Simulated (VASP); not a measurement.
# PtSe2 (P-3m1) in VASP: further runs, part 2 of 3

VASP 6.6.1. Earlier steps stand in the parts before.

## 4. Single point, r2SCAN

This run uses another cell than the first one, of 14.59 Å³/atom.

POSCAR reads:

```
PtSe2
1.0
    3.5401376020      0.0000000000      0.0000000000
   -1.7700688010      3.0658490963      0.0000000000
    0.0000000000      0.0000000000      4.0319583762
Pt Se
1 2
Direct
    0.0000000000      0.0000000000      0.0000000000
    0.6666666667      0.3333333333      0.6998481200
    0.3333333333      0.6666666667      0.3001518800
```

INCAR.step1 reads:

```
SYSTEM = PtSe2
ALGO = Normal
EDIFF = 1E-4
ENCUT = 520
GGA = PE
ISMEAR = 0
LASPH = .True.
LCHARG = .False.
LREAL = .False.
LWAVE = .True.
NBANDS = 18
NELM = 80
PREC = Accurate
SIGMA = 0.1
```

INCAR.step2 reads:

```
SYSTEM = PtSe2
ALGO = Normal
EDIFF = 1E-7
ENCUT = 520
ISIF = 2
ISMEAR = 0
ISTART = 1
LASPH = .True.
LCHARG = .True.
LELF = .True.
LMIXTAU = .True.
LREAL = .False.
LVHAR = .True.
LWAVE = .False.
METAGGA = R2SCAN
NBANDS = 18
NELM = 80
PREC = Accurate
SIGMA = 0.1
```

KPOINTS reads:

```
k-points
0
Gamma
  12 12 10
  0 0 0
```

Potentials or basis: VASP PAW PBE potentials, release 64 (Pt, Se).

Run with:

```
$ cat potpaw_PBE.64/Pt/POTCAR potpaw_PBE.64/Se/POTCAR > POTCAR
$ cp INCAR.step1 INCAR
$ mpirun -np 1 vasp_std > vasp.out
$ cp INCAR.step2 INCAR
$ mpirun -np 1 vasp_std > vasp.out
```

OUTCAR:

```text
SYSTEM = PtSe2
   EDIFF = 1E-7
   ENCUT = 520
   ISIF = 2
   ISMEAR = 0
   ISTART = 1
   LASPH = .True.
   LREAL = .False.
   METAGGA = R2SCAN
   NELM = 80
   PREC = Accurate

 ion  position               nearest neighbor table
   1  0.000  0.000  0.000-   2 2.38   3 2.38   2 2.38   3 2.38   2 2.38   3 2.38
   2  0.667  0.333  0.700-   1 2.38   1 2.38   1 2.38   3 2.60   3 2.60   3 2.60
   3  0.333  0.667  0.300-   1 2.38   1 2.38   1 2.38   2 2.60   2 2.60   2 2.60

  LATTYP: Found a hexagonal cell.
 ALAT       =     3.5401376020
 C/A-ratio  =     1.1389270219

  Lattice vectors:

 A1 = (   3.5401376020,   0.0000000000,   0.0000000000)
 A2 = (  -1.7700688010,   3.0658490963,   0.0000000000)
 A3 = (   0.0000000000,   0.0000000000,   4.0319583762)

Analysis of symmetry for initial positions (statically):
=====================================================================
 Subroutine PRICEL returns:
 Original cell was already a primitive cell.

 Routine SETGRP: Setting up the symmetry group for a
 hexagonal supercell.

 Subroutine GETGRP returns: Found 12 space group operations
 (whereof 12 operations were pure point group operations)
 out of a pool of 24 trial point group operations.

The static configuration has the point symmetry D_3d.

Analysis of symmetry for dynamics (positions and initial velocities):
=====================================================================
 Subroutine PRICEL returns:
 Original cell was already a primitive cell.

 Routine SETGRP: Setting up the symmetry group for a
 hexagonal supercell.

 Subroutine GETGRP returns: Found 12 space group operations
 (whereof 12 operations were pure point group operations)
 out of a pool of 24 trial point group operations.

The dynamic configuration has the point symmetry D_3d.
[... 116 lines left out ...]
   ISMEAR =     0;   SIGMA  =   0.10  broadening in eV -4-tet -1-fermi 0-gaus
   EFERMI_NEDOS =   21; number of points for ismear=-14 and -15
   IALGO  =     38    algorithm
   IMIX   =      4    mixing-type and parameters
     AMIX     =   0.40;   BMIX     =  1.00
     AMIX_MAG =   1.60;   BMIX_MAG =  1.00
  volume/ion in A,a.u.               =      14.59        98.44
  Fermi-wavevector in a.u.,A,eV,Ry     =   1.301727  2.459908 23.054996  1.694494
  Thomas-Fermi vector in A             =   2.432842
   LORBIT       =      0    0 simple, 1 ext, 2 COOP (PROOUT), +10 PAW based schemes
   METAGGA = R2SCAN    functional components
   LHFCALC =     F    Hartree Fock is set to
   AEXX    =    0.0000 exact exchange contribution
   IVDW    =     0    specifies the selected vdW correction
   LEPSILON=     F    determine dielectric tensor
   LRPA    =     F    only Hartree local field effects (RPA)
 non-spin polarized calculation
 Gauss-broadening in eV      SIGMA  =   0.10
  energy-cutoff  :      520.00
  volume of cell :       43.76
 maximum number of plane-waves:      1215
 NGX is ok and might be reduce to    28

 number of electron      21.9999999 magnetization

 Free energy of the ion-electron system (eV)
  ---------------------------------------------------
  ext. energy  EPLUGINS =         0.00000000
  ---------------------------------------------------
  free energy    TOTEN  =       -79.11412636 eV

  energy without entropy =      -79.11265033  energy(sigma->0) =      -79.11338835

 E-fermi :  11.1240     XC(G=0): -13.2996

 val. band max:       11.0580068166   @ k =   0.0833  -0.0000   0.3000
 cond. band min:      11.1337782700   @ k =   0.0833   0.0833   0.5000
 fundamental gap:      0.0757714535
 Fermi energy:        11.1239970844

 k-point     1 :       0.0000    0.0000    0.0000
  band No.  band energies     occupation
      1      -8.3043      2.00000
      2      -1.5383      2.00000
      3       1.5274      2.00000
      4       2.6828      2.00000
      5       2.6828      2.00000
      6       6.0736      2.00000
[... 481 lines left out ...]
      5       3.8483      2.00000
      6       5.0636      2.00000
[... 10 lines left out ...]
     17      20.2307      0.00000
     18      21.8758      0.00000

 [... further k-points ...]

------------------------ aborting loop because EDIFF is reached ----------------------------------------

  FORCE on cell =-STRESS in cart. coord.  units (eV):
  Direction    XX          YY          ZZ          XY          YZ          ZX
  --------------------------------------------------------------------------------------
  -------------------------------------------------------------------------------------
  Total       16.5785385     16.5785385     16.5197146     -0.0000000     -0.0000000     -0.0000000
  in kB      606.9736900    606.9736900    604.8200297     -0.0000000     -0.0000000     -0.0000000
  external PRESSURE =     606.2558032 kB  Pullay stress =       0.0000000 kB

 VOLUME and BASIS-vectors are now :
 -----------------------------------------------------------------------------
  energy-cutoff  :      520.00
  volume of cell :       43.76
      direct lattice vectors                 reciprocal lattice vectors
     3.540137602  0.000000000  0.000000000     0.282474896  0.163086957  0.000000000
    -1.770068801  3.065849096  0.000000000     0.000000000  0.326173914  0.000000000
     0.000000000  0.000000000  4.031958376     0.000000000  0.000000000  0.248018433

 POSITION                                       TOTAL-FORCE (eV/Angst)
 -----------------------------------------------------------------------------------
      0.00000      0.00000      0.00000         0.000000      0.000000      0.000000
      1.77007      1.02195      2.82176        -0.000000      0.000000     -0.042354
     -0.00000      2.04390      1.21020         0.000000     -0.000000      0.042354
 -----------------------------------------------------------------------------------
    total drift:                               -0.000000     -0.000000      0.000000

  FREE ENERGIE OF THE ION-ELECTRON SYSTEM (eV)
  ---------------------------------------------------
  free  energy   TOTEN  =       -79.1141263595 eV

  energy  without entropy=      -79.1126503342  energy(sigma->0) =      -79.11338835
```

OSZICAR.step1:

```text
N       E                     dE             d eps       ncg     rms          rms(c)
DAV:   1     0.118181450228E+03    0.11818E+03   -0.10639E+04  5928   0.112E+03
DAV:   2    -0.766346078727E+01   -0.12584E+03   -0.12163E+03  7044   0.233E+02
DAV:   3    -0.124077881353E+02   -0.47443E+01   -0.46913E+01  7072   0.439E+01
DAV:   4    -0.124375342196E+02   -0.29746E-01   -0.29732E-01  7062   0.371E+00
DAV:   5    -0.124377267857E+02   -0.19257E-03   -0.19256E-03  6886   0.308E-01    0.194E+01
DAV:   6    -0.119234397456E+02    0.51429E+00   -0.27599E+00  6110   0.147E+01    0.110E+01
DAV:   7    -0.118431904976E+02    0.80249E-01   -0.46135E-01  6044   0.649E+00    0.541E+00
DAV:   8    -0.118178168418E+02    0.25374E-01   -0.35895E-02  6490   0.184E+00    0.519E-01
DAV:   9    -0.118172509264E+02    0.56592E-03   -0.52956E-03  6466   0.597E-01    0.124E-01
DAV:  10    -0.118172904258E+02   -0.39499E-04   -0.47977E-04  6534   0.176E-01
   1 F= -.11817290E+02 E0= -.11816525E+02  d E =-.153078E-02
```

Run time: 8.8 min. Hardware: 1 thread of Oxide Virtual Turin-like, shared host; peak memory 0.23 GiB.

What came out:

```yaml
Free_energy: -79.1141 eV
Pressure: 60.6 GPa
Largest_force: 0.042 eV/Å
Band_gap_on_the_k_mesh: zero (bands 11 and 12 overlap by 0.98 eV)
```

Forces in eV/Å, atoms in the order of the input:
```
Pt   0.000  0.000  0.000
Se   0.000  0.000 -0.042
Se   0.000  0.000  0.042
```

Caveat: the cell stands under pressure; the PAW data sets were made with another functional, which shifts forces and pressure a little; spin-orbit coupling is left out, which moves the levels of the heavy elements.

## 5. Single point, r2SCAN

This run uses another cell than the first one, of 18.78 Å³/atom.

POSCAR reads:

```
PtSe2
1.0
    3.7165737681      0.0000000000      0.0000000000
   -1.8582868841      3.2186472982      0.0000000000
    0.0000000000      0.0000000000      4.7087172886
Pt Se
1 2
Direct
    0.0000000000      0.0000000000      0.0000000000
    0.6666666667      0.3333333333      0.7296022648
    0.3333333333      0.6666666667      0.2703977352
```

INCAR.step1 reads:

```
  PREC = Accurate
  ENCUT = 520
  ISMEAR = 0
  SIGMA = 0.1
  LREAL = F
  LASPH = T
  NELM = 80
  NBANDS = 18
  GGA = PE
  ALGO = Normal
  EDIFF = 1E-4
  LWAVE = T
  LCHARG = F
```

INCAR.step2 reads:

```
  PREC = Accurate
  ENCUT = 520
  EDIFF = 1E-7
  ISMEAR = 0
  SIGMA = 0.1
  LREAL = F
  LASPH = T
  NELM = 80
  ALGO = Normal
  ISIF = 2
  LWAVE = F
  LCHARG = T
  METAGGA = R2SCAN
  LMIXTAU = T
  LELF = T
  LVHAR = T
  NBANDS = 18
  ISTART = 1
```

KPOINTS reads:

```
Automatic mesh
0
Gamma
  12 12 8
```

Potentials or basis: VASP PAW PBE potentials, release 64 (Pt, Se).

Run with:

```
$ cat potpaw_PBE.64/Pt/POTCAR potpaw_PBE.64/Se/POTCAR > POTCAR
$ cp INCAR.step1 INCAR
$ mpirun -np 1 vasp_std > vasp.out
$ cp INCAR.step2 INCAR
$ mpirun -np 1 vasp_std > vasp.out
```

OUTCAR:

```text
PREC = Accurate
   ENCUT = 520
   EDIFF = 1E-7
   ISMEAR = 0
   LREAL = F
   LASPH = T
   NELM = 80
   ISIF = 2
   METAGGA = R2SCAN
   ISTART = 1

 ion  position               nearest neighbor table
   1  0.000  0.000  0.000-   2 2.50   3 2.50   2 2.50   3 2.50   2 2.50   3 2.50
   2  0.667  0.333  0.730-   1 2.50   1 2.50   1 2.50
   3  0.333  0.667  0.270-   1 2.50   1 2.50   1 2.50

  LATTYP: Found a hexagonal cell.
 ALAT       =     3.7165737681
 C/A-ratio  =     1.2669511175

  Lattice vectors:

 A1 = (   3.7165737681,   0.0000000000,   0.0000000000)
 A2 = (  -1.8582868841,   3.2186472982,   0.0000000000)
 A3 = (   0.0000000000,   0.0000000000,   4.7087172886)

Analysis of symmetry for initial positions (statically):
=====================================================================
 Subroutine PRICEL returns:
 Original cell was already a primitive cell.

 Routine SETGRP: Setting up the symmetry group for a
 hexagonal supercell.

 Subroutine GETGRP returns: Found 12 space group operations
 (whereof 12 operations were pure point group operations)
 out of a pool of 24 trial point group operations.

The static configuration has the point symmetry D_3d.

Analysis of symmetry for dynamics (positions and initial velocities):
=====================================================================
 Subroutine PRICEL returns:
 Original cell was already a primitive cell.

 Routine SETGRP: Setting up the symmetry group for a
 hexagonal supercell.

 Subroutine GETGRP returns: Found 12 space group operations
 (whereof 12 operations were pure point group operations)
 out of a pool of 24 trial point group operations.

The dynamic configuration has the point symmetry D_3d.

 Subroutine INISYM returns: Found 12 space group operations
 (whereof 12 operations are pure point group operations),
 and found     1 'primitive' translations

----------------------------------------------------------------------------------------

[... 113 lines left out ...]
     AMIX     =   0.40;   BMIX     =  1.00
     AMIX_MAG =   1.60;   BMIX_MAG =  1.00
  volume/ion in A,a.u.               =      18.78       126.71
  Fermi-wavevector in a.u.,A,eV,Ry     =   1.196675  2.261387 19.483958  1.432031
  Thomas-Fermi vector in A             =   2.332609
   LORBIT       =      0    0 simple, 1 ext, 2 COOP (PROOUT), +10 PAW based schemes
   METAGGA = R2SCAN    functional components
   LHFCALC =     F    Hartree Fock is set to
   AEXX    =    0.0000 exact exchange contribution
   IVDW    =     0    specifies the selected vdW correction
   LEPSILON=     F    determine dielectric tensor
   LRPA    =     F    only Hartree local field effects (RPA)
 non-spin polarized calculation
 Gauss-broadening in eV      SIGMA  =   0.10
  energy-cutoff  :      520.00
  volume of cell :       56.33
 maximum number of plane-waves:      1534
   NGX = 13   NGY = 13   NGZ = 17

 number of electron      21.9999999 magnetization

 Free energy of the ion-electron system (eV)
  ---------------------------------------------------
  ext. energy  EPLUGINS =         0.00000000
  ---------------------------------------------------
  free energy    TOTEN  =       -81.29511722 eV

  energy without entropy =      -81.29201156  energy(sigma->0) =      -81.29356439

 E-fermi :   7.3412     XC(G=0): -11.7749

 val. band max:        7.3209248452   @ k =  -0.1667   0.5000   0.1250
 cond. band min:       7.3463367806   @ k =   0.0833   0.0000   0.0000
 fundamental gap:      0.0254119354
 Fermi energy:         7.3412310593

 k-point     1 :       0.0000    0.0000    0.0000
  band No.  band energies     occupation
      1      -9.5049      2.00000
      2      -5.8593      2.00000
      3      -0.5888      2.00000
      4       0.4193      2.00000
      5       0.4193      2.00000
      6       3.0216      2.00000
[... 481 lines left out ...]
      5       1.0377      2.00000
      6       2.3132      2.00000
[... 10 lines left out ...]
     17      16.4751      0.00000
     18      16.6028      0.00000

 [... further k-points ...]

------------------------ aborting loop because EDIFF is reached ----------------------------------------

  FORCE on cell =-STRESS in cart. coord.  units (eV):
  Direction    XX          YY          ZZ          XY          YZ          ZX
  --------------------------------------------------------------------------------------
  -------------------------------------------------------------------------------------
  Total        2.8558335      2.8558335      2.8262387     -0.0000000      0.0000000      0.0000000
  in kB       81.2315438     81.2315438     80.3897457     -0.0000000      0.0000000      0.0000000
  external PRESSURE =      80.9509444 kB  Pullay stress =       0.0000000 kB

 VOLUME and BASIS-vectors are now :
 -----------------------------------------------------------------------------
  energy-cutoff  :      520.00
  volume of cell :       56.33
      direct lattice vectors                 reciprocal lattice vectors
     3.716573768  0.000000000  0.000000000     0.269065021  0.155344762  0.000000000
    -1.858286884  3.218647298  0.000000000     0.000000000  0.310689525  0.000000000
     0.000000000  0.000000000  4.708717289     0.000000000  0.000000000  0.212372062

 POSITION                                       TOTAL-FORCE (eV/Angst)
 -----------------------------------------------------------------------------------
      0.00000      0.00000      0.00000         0.000000      0.000000      0.000000
      1.85829      1.07288      3.43549        -0.000000      0.000000     -0.019233
     -0.00000      2.14576      1.27323         0.000000     -0.000000      0.019233
 -----------------------------------------------------------------------------------
    total drift:                                0.000000      0.000000      0.000000

  FREE ENERGIE OF THE ION-ELECTRON SYSTEM (eV)
  ---------------------------------------------------
  free  energy   TOTEN  =       -81.2951172156 eV

  energy  without entropy=      -81.2920115597  energy(sigma->0) =      -81.29356439
```

It took 11 min on 1 thread of Oxide Virtual Turin-like, shared host; peak memory 0.24 GiB.

Results:

```yaml
Free_energy: -81.2951 eV
Pressure: 8.1 GPa
Largest_force: 0.019 eV/Å
Band_gap_on_the_k_mesh: zero (bands 11 and 12 overlap by 0.86 eV)
```

Forces on the atoms (eV/Å):
```
Pt   0.000  0.000  0.000
Se   0.000  0.000 -0.019
Se   0.000  0.000  0.019
```

Stress tensor (GPa, compression positive):
```
8.12 0.00 0.00
0.00 8.12 0.00
0.00 0.00 8.04
```

Levels at points of the mesh, in eV from the Fermi level:
| k point | band 8 | band 9 | band 10 | band 11 | band 12 | band 13 | band 14 | band 15 |
| --- | --- | --- | --- | --- | --- | --- | --- | --- |
| (0.00, 0.00, 0.00) | -2.87 | -1.23 | -1.23 | 0.81 | 0.95 | 0.95 | 3.52 | 4.92 |
| (0.50, 0.00, 0.00) | -4.02 | -3.81 | -3.71 | -3.24 | 0.49 | 2.74 | 5.50 | 6.63 |
| (0.00, 0.00, 0.50) | -3.25 | -2.11 | -2.11 | -1.80 | 2.51 | 2.51 | 5.40 | 6.84 |
| (0.50, 0.00, 0.50) | -3.83 | -3.51 | -2.88 | -1.25 | 0.46 | 1.69 | 5.20 | 5.48 |

Caveat: the cell stands under pressure; the PAW data sets were made with another functional, which shifts forces and pressure a little; spin-orbit coupling is left out, which moves the levels of the heavy elements.

(Continued in part 3 of 3.)

The gap in the log of VASP goes by the Fermi energy; the results here count the filled bands.